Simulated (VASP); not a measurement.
# Ti3H in VASP: further runs

The runs below take Ti3H through single point, with PBE.

All numbers are computed with VASP 6.6.1; they aren't measurements. Logs are shortened: lines on timing, memory, paths and dates and some standing lists are left out, and cuts for length are marked.

## Step 1: The cell of the first run

The cell holds a slab with vacuum, 8 atoms: a = 4.604 Å, b = 4.604 Å, c = 22.497 Å, α = 90.00°, β = 90.00°, γ = 120.00°.

## Step 2: Single point, PBE

File INCAR:

```
PREC = Accurate
ENCUT = 520
EDIFF = 1E-6
ISMEAR = 0
SIGMA = 0.1
LREAL = False
LASPH = True
NELM = 100
ALGO = Normal
ISIF = 2
LWAVE = False
LCHARG = False
LDIPOL = True
IDIPOL = 3
DIPOL = 0.5 0.5 0.308
GGA = PE
NBANDS = 47
```

File KPOINTS:

```
Automatic mesh
0
Gamma
  6 6 1
```

File POSCAR:

```
Ti3H
1.0
    4.6037402166      0.0000000000      0.0000000000
   -2.3018701083      3.9869559800      0.0000000000
    0.0000000000      0.0000000000     22.4968207969
Ti H
6 2
Direct
    0.6666666667      0.3333333333      0.1778029010
    0.3333333333      0.6666666667      0.2195747826
    0.0000000000      0.0000000000      0.2613466643
    0.6666666667      0.3333333333      0.2980472831
    0.3333333333      0.6666666667      0.3304570154
    0.0000000000      0.0000000000      0.3776898467
    0.2757079166      0.7242920834      0.3976926730
    0.3909587501      0.6090412499      0.3976926730
```

Potentials or basis: VASP PAW PBE potentials, release 64 (Ti_sv, H).

Command:

```bash
$ cat potpaw_PBE.64/Ti_sv/POTCAR potpaw_PBE.64/H/POTCAR > POTCAR
$ mpirun -np 1 vasp_std > vasp.out
```

OUTCAR:

```text
PREC = Accurate
   ENCUT = 520
   EDIFF = 1E-6
   ISMEAR = 0
   LREAL = False
   LASPH = True
   NELM = 100
   ISIF = 2
   GGA = PE

 ion  position               nearest neighbor table
   1  0.667  0.333  0.178-   4 2.71   2 2.82   2 2.82   2 2.82
   2  0.333  0.667  0.220-   5 2.49   1 2.82   1 2.82   3 2.82   1 2.82   3 2.82   3 2.82
   3  0.000  0.000  0.261-   6 2.62   4 2.78   4 2.78   4 2.78   2 2.82   2 2.82   2 2.82
   4  0.667  0.333  0.298-   1 2.71   5 2.76   5 2.76   5 2.76   3 2.78   3 2.78   3 2.78
   5  0.333  0.667  0.330-   7 1.58   8 1.58   2 2.49   4 2.76   4 2.76   4 2.76   6 2.86   6 2.86
                             6 2.86
   6  0.000  0.000  0.378-   3 2.62   5 2.86   5 2.86   5 2.86
   7  0.276  0.724  0.398-   5 1.58
   8  0.391  0.609  0.398-   5 1.58

  LATTYP: Found a hexagonal cell.
 ALAT       =     4.6037402166
 C/A-ratio  =     4.8866399359

  Lattice vectors:

 A1 = (   4.6037402166,   0.0000000000,   0.0000000000)
 A2 = (  -2.3018701083,   3.9869559800,   0.0000000000)
 A3 = (   0.0000000000,   0.0000000000,  22.4968207969)

Analysis of symmetry for initial positions (statically):
=====================================================================
 Subroutine PRICEL returns:
 Original cell was already a primitive cell.

 Routine SETGRP: Setting up the symmetry group for a
 hexagonal supercell.

 Subroutine GETGRP returns: Found  2 space group operations
 (whereof  2 operations were pure point group operations)
 out of a pool of 24 trial point group operations.

The static configuration has the point symmetry C_1h.

Analysis of symmetry for dynamics (positions and initial velocities):
=====================================================================
 Subroutine PRICEL returns:
 Original cell was already a primitive cell.

 Routine SETGRP: Setting up the symmetry group for a
 hexagonal supercell.

 Subroutine GETGRP returns: Found  2 space group operations
 (whereof  2 operations were pure point group operations)
 out of a pool of 24 trial point group operations.

The dynamic configuration has the point symmetry C_1h.

 Subroutine INISYM returns: Found  2 space group operations
 (whereof  2 operations are pure point group operations),
 and found     1 'primitive' translations

----------------------------------------------------------------------------------------

                                     Primitive cell

  volume of cell :     412.9271

  direct lattice vectors                    reciprocal lattice vectors
     4.603740217  0.000000000  0.000000000     0.217214689  0.125408959  0.000000000
    -2.301870108  3.986955980  0.000000000     0.000000000  0.250817918  0.000000000
     0.000000000  0.000000000 22.496820797     0.000000000  0.000000000  0.044450725

  length of vectors
     4.603740217  4.603740217 22.496820797     0.250817918  0.250817918  0.044450725

  position of ions in fractional coordinates (direct lattice)
     0.666666667  0.333333333  0.177802901
     0.333333333  0.666666667  0.219574783
     0.000000000  0.000000000  0.261346664
     0.666666667  0.333333333  0.298047283
     0.333333333  0.666666667  0.330457015
     0.000000000  0.000000000  0.377689847
     0.275707917  0.724292083  0.397692673
     0.390958750  0.609041250  0.397692673

  ion indices of the primitive-cell ions
   primitive index   ion index
                 1           1
                 2           2
                 3           3
                 4           4
                 5           5
                 6           6
                 7           7
                 8           8

----------------------------------------------------------------------------------------

 KPOINTS: Automatic mesh

Automatic generation of k-mesh.
 Grid dimensions read from file:
 generate k-points for:    6    6    1

 Generating k-lattice:

  Cartesian coordinates                     Fractional coordinates (reciprocal lattice)
     0.036202448  0.020901493  0.000000000     0.166666667  0.000000000  0.000000000
     0.000000000  0.041802986  0.000000000     0.000000000  0.166666667  0.000000000
     0.000000000  0.000000000  0.044450725     0.000000000  0.000000000  1.000000000

  Length of vectors
     0.041802986  0.041802986  0.044450725

  Shift w.r.t. Gamma in fractional coordinates (k-lattice)
     0.000000000  0.000000000  0.000000000

 Subroutine IBZKPT returns following result:
 ===========================================

 Found     13 irreducible k-points:

 Following reciprocal coordinates:
            Coordinates               Weight
  0.000000  0.000000  0.000000      1.000000
  0.166667  0.000000  0.000000      4.000000
 -0.166667  0.166667  0.000000      2.000000
  0.333333  0.000000  0.000000      4.000000
 -0.333333  0.333333  0.000000      2.000000
  0.500000  0.000000  0.000000      2.000000
  0.500000  0.500000  0.000000      1.000000
  0.166667  0.166667  0.000000      2.000000
 -0.166667  0.333333  0.000000      4.000000
  0.333333  0.166667  0.000000      4.000000
 -0.166667  0.500000  0.000000      4.000000
  0.500000  0.333333  0.000000      4.000000
  0.333333  0.333333  0.000000      2.000000
   k-points           NKPTS =     13   k-points in BZ     NKDIM =     13   number of bands    NBANDS=     47
   number of dos      NEDOS =    301   number of ions     NIONS =      8
   total plane-waves  NPLWV = 217728
   dimension x,y,z NGX =    36 NGY =   36 NGZ =  168
   dimension x,y,z NGXF=    72 NGYF=   72 NGZF=  336
   ions per type =               6   2
   NGX,Y,Z   is equivalent  to a cutoff of  13.00, 13.00, 12.41 a.u.
   NGXF,Y,Z  is equivalent  to a cutoff of  26.00, 26.00, 24.83 a.u.
 SYSTEM =  unknown system
   PREC   = accura    normal or accurate (medium, high low for compatibility)
   ISTART =      0    job   : 0-new  1-cont  2-samecut
   ICHARG =      2    charge: 1-file 2-atom 10-const
   ISPIN  =      1    spin polarized calculation?
   LNONCOLLINEAR =      F non collinear calculations
   LSORBIT =      F    spin-orbit coupling
   LASPH  =      T    aspherical Exc in radial PAW
   ENCUT  =  520.0 eV  38.22 Ry    6.18 a.u.   8.56  8.56 41.83*2*pi/ulx,y,z
   NELM   =    100;   NELMIN=  2; NELMDL= -5     # of ELM steps
   EDIFF  = 0.1E-05   stopping-criterion for ELM
   LREAL  =      F    real-space projection
   EDIFFG = 0.1E-04   stopping-criterion for IOM
   NSW    =      0    number of steps for IOM
   IBRION =     -1    ionic relax: 0-MD 1-quasi-New 2-CG
   NFREE  =      0    steps in history (QN), initial steepest desc. (CG)
   ISIF   =      2    stress and relaxation
   ISYM   =      2    0-nonsym 1-usesym 2-fastsym
   POTIM  = 0.5000    time-step for ionic-motion
   TEBEG  =    0.0;   TEEND  =   0.0 temperature during run
   PSTRESS=    0.0 pullay stress
   NELECT =      74.0000    total number of electrons
   NUPDOWN=      -1.0000    fix difference up-down
   EMIN   =  10.00;   EMAX   =-10.00  energy-range for DOS
   EFERMI =   0.00;   METHOD = LEGACY
   ISMEAR =     0;   SIGMA  =   0.10  broadening in eV -4-tet -1-fermi 0-gaus
   EFERMI_NEDOS =   21; number of points for ismear=-14 and -15
   IALGO  =     38    algorithm
   IMIX   =      4    mixing-type and parameters
     AMIX     =   0.40;   BMIX     =  1.00
     AMIX_MAG =   1.60;   BMIX_MAG =  1.00
  volume/ion in A,a.u.               =      51.62       348.32
  Fermi-wavevector in a.u.,A,eV,Ry     =   0.922984  1.744187 11.590801  0.851900
  Thomas-Fermi vector in A             =   2.048571
   LORBIT       =      0    0 simple, 1 ext, 2 COOP (PROOUT), +10 PAW based schemes
   GGA     = PE    functional components
   LHFCALC =     F    Hartree Fock is set to
   AEXX    =    0.0000 exact exchange contribution
   IVDW    =     0    specifies the selected vdW correction
   LEPSILON=     F    determine dielectric tensor
   LRPA    =     F    only Hartree local field effects (RPA)
 non-spin polarized calculation
 Gauss-broadening in eV      SIGMA  =   0.10
  energy-cutoff  :      520.00
  volume of cell :      412.93
 maximum number of plane-waves:     11163
 NGX is ok and might be reduce to    36

 dipolmoment           0.000000      0.000000      0.073323 electrons x Angstroem

 number of electron      73.9999982 magnetization

 dipolmoment           0.000000      0.000000     -0.074408 electrons x Angstroem

 Free energy of the ion-electron system (eV)
  ---------------------------------------------------
  ext. energy  EPLUGINS =         0.00000000
  ---------------------------------------------------
  free energy    TOTEN  =       -48.23751057 eV

  energy without entropy =      -48.16694797  energy(sigma->0) =      -48.20222927

 E-fermi :  -0.0475     XC(G=0):  -3.9242

 val. band max:       -0.0640974228   @ k =   0.5000   0.3333   0.0000
 cond. band min:      -0.0277919852   @ k =   0.3333   0.1667   0.0000
 fundamental gap:      0.0363054377
 Fermi energy:        -0.0474668689

 k-point     1 :       0.0000    0.0000    0.0000
  band No.  band energies     occupation
      1     -57.1287      2.00000
      2     -57.1173      2.00000
      3     -56.5840      2.00000
      4     -56.4775      2.00000
      5     -56.4043      2.00000
      6     -55.9904      2.00000
[... 39 lines left out ...]
     46       1.6690      0.00000
     47       1.7658      0.00000

 k-point     2 :       0.1667    0.0000    0.0000
  band No.  band energies     occupation
      1     -57.1280      2.00000
      2     -57.1170      2.00000
      3     -56.5776      2.00000
      4     -56.4773      2.00000
      5     -56.4106      2.00000
      6     -55.9919      2.00000
[... 542 lines left out ...]
 k-point    13 :       0.3333    0.3333    0.0000
  band No.  band energies     occupation
      1     -57.1257      2.00000
      2     -57.1158      2.00000
      3     -56.5531      2.00000
      4     -56.4628      2.00000
      5     -56.4488      2.00000
      6     -55.9972      2.00000
[... 39 lines left out ...]
     46       1.3519      0.00000
     47       1.5921      0.00000

------------------------ aborting loop because EDIFF is reached ----------------------------------------

 vacuum level on the upper side and lower side of the slab       (xc-potential included)        -0.426         0.349

  FORCE on cell =-STRESS in cart. coord.  units (eV):
  Direction    XX          YY          ZZ          XY          YZ          ZX
  --------------------------------------------------------------------------------------
  -------------------------------------------------------------------------------------
  Total       -1.8332422     -3.2296601      7.3454444     -1.2093333     -0.3205897      0.5552773
  in kB       -7.1130692    -12.5312386     28.5006823     -4.6922723     -1.2439036      2.1545028
  external PRESSURE =       2.9521248 kB  Pullay stress =       0.0000000 kB

 VOLUME and BASIS-vectors are now :
 -----------------------------------------------------------------------------
  energy-cutoff  :      520.00
  volume of cell :      412.93
      direct lattice vectors                 reciprocal lattice vectors
     4.603740217  0.000000000  0.000000000     0.217214689  0.125408959  0.000000000
    -2.301870108  3.986955980  0.000000000     0.000000000  0.250817918  0.000000000
     0.000000000  0.000000000 22.496820797     0.000000000  0.000000000  0.044450725

 POSITION                                       TOTAL-FORCE (eV/Angst)
 -----------------------------------------------------------------------------------
      2.30187      1.32899      4.00000        -0.045267      0.026135      0.053353
     -0.00000      2.65797      4.93973        -0.018609      0.010744      0.123036
      0.00000      0.00000      5.87947        -0.087180      0.050333     -0.538754
      2.30187      1.32899      6.70512         0.052696     -0.030424     -0.131994
     -0.00000      2.65797      7.43423        -0.190249      0.109840     -3.996240
      0.00000      0.00000      8.49682         0.400591     -0.231281     -0.372184
     -0.39794      2.88772      8.94682        -2.005937      1.158128      2.372320
      0.39794      2.42822      8.94682         1.893955     -1.093475      2.490463
 -----------------------------------------------------------------------------------
    total drift:                                0.000002     -0.000001      0.000493

  FREE ENERGIE OF THE ION-ELECTRON SYSTEM (eV)
  ---------------------------------------------------
  free  energy   TOTEN  =       -48.2375105657 eV

  energy  without entropy=      -48.1669479739  energy(sigma->0) =      -48.20222927

 vacuum level on the upper side and lower side of the slab         2.588         3.321
```

Wall time 6.1 min (1 thread of AMD EPYC 9R45 (Zen 5), shared host); peak memory 0.53 GiB.

What came out:

| Quantity | Value |
| --- | --- |
| Free energy | -48.2375 eV |
| Largest force | 4.002 eV/Å |
| Band gap on the k mesh | zero (bands 37 and 38 overlap by 0.13 eV) |

Forces in eV/Å, atoms in the order of the input:
```
Ti  -0.045  0.026  0.053
Ti  -0.019  0.011  0.123
Ti  -0.087  0.050 -0.539
Ti   0.053 -0.030 -0.132
Ti  -0.190  0.110 -3.996
Ti   0.401 -0.231 -0.372
H   -2.006  1.158  2.372
H    1.894 -1.093  2.490
```

Levels at points of the mesh, in eV from the Fermi level:
```tsv
k point	band 35	band 36	band 37	band 38	band 39	band 40
(0.00, 0.00, 0.00)	-0.49	-0.47	-0.30	-0.06	-0.03	0.13
(0.50, 0.00, 0.00)	-0.39	-0.26	-0.08	-0.02	0.16	0.46
(0.50, 0.50, 0.00)	-0.40	-0.26	-0.07	0.04	0.39	0.45
```

(Continued in part 2 of 4.)

The gap in the log of VASP goes by the Fermi energy; the results here count the filled bands.